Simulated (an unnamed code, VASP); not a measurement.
**Ga in VASP and in the unnamed code**

```xyz
12
Lattice="4.4167 0.0000 0.0000 0.0000 4.4390 0.0000 0.0000 0.0000 23.9001" Properties=species:S:1:pos:R:3 pbc="T T T"
Ga    2.2083    4.0231    7.3340
Ga    0.0000    2.6353    7.3340
Ga    2.2083    1.8010    8.8459
Ga    0.0000    0.4184    8.8459
Ga    0.0000    4.0509   11.2146
Ga    2.2083    2.6076   11.2146
Ga    0.0000    1.8314   12.6854
Ga    2.2083    0.3881   12.6854
Ga    2.2083    4.0205   15.0542
Ga    0.0000    2.6379   15.0542
Ga    2.2083    1.8036   16.5661
Ga    0.0000    0.4158   16.5661
```

Alike in both runs: functional LDA; k mesh 8 × 8 × 1; occupations gaussian, width 0.1 eV; no spin polarisation.

The unnamed code relaxed the structure, and its values are those at the end. VASP's run is a single point on that final structure, the one shown.

|  | VASP | unnamed code |
| --- | --- | --- |
| version | VASP 6.6.1 | unnamed code |
| potentials or method | VASP PAW LDA potentials, release 64 (Ga_d) | scalar-relativistic, plane waves, PAW |
| plane-wave cutoff (eV) | 520 | 420 |
| valence electrons in the cell | 156 | 156 |

|  | VASP | unnamed code | unnamed code less VASP |
| --- | --- | --- | --- |
| gap on the k mesh at the Fermi level (eV) | none | none | - |
| rms of the force components (eV/Å) | 0.005 | 0.004 | -0.0002 |
| work function, face that differs most (eV) | 4.76 | 4.75 | -0.008 |

LDA's correlation is that of Perdew and Zunger in VASP and of Perdew and Wang (1992) in the unnamed code. A gap of «none» marks a metal or a gap that the smearing closes. The unnamed code's warnings: xc potential rough in thin density.

How long it took:

- unnamed code: 155 s of wall time on 4 threads of an Intel Xeon Platinum 8259CL (Skylake/Cascade Lake), started by `dft run input.yaml --threads 4 --pin off --max-ram 8192MiB --backend cpu --events-out ev --progress --plain --runs-dir out`.

Each time is that of a single run on a shared host, so it is rough. The unnamed code's time covers its whole relaxation, of 4 steps. The unnamed code was a development build. These times show the scale of the cost.
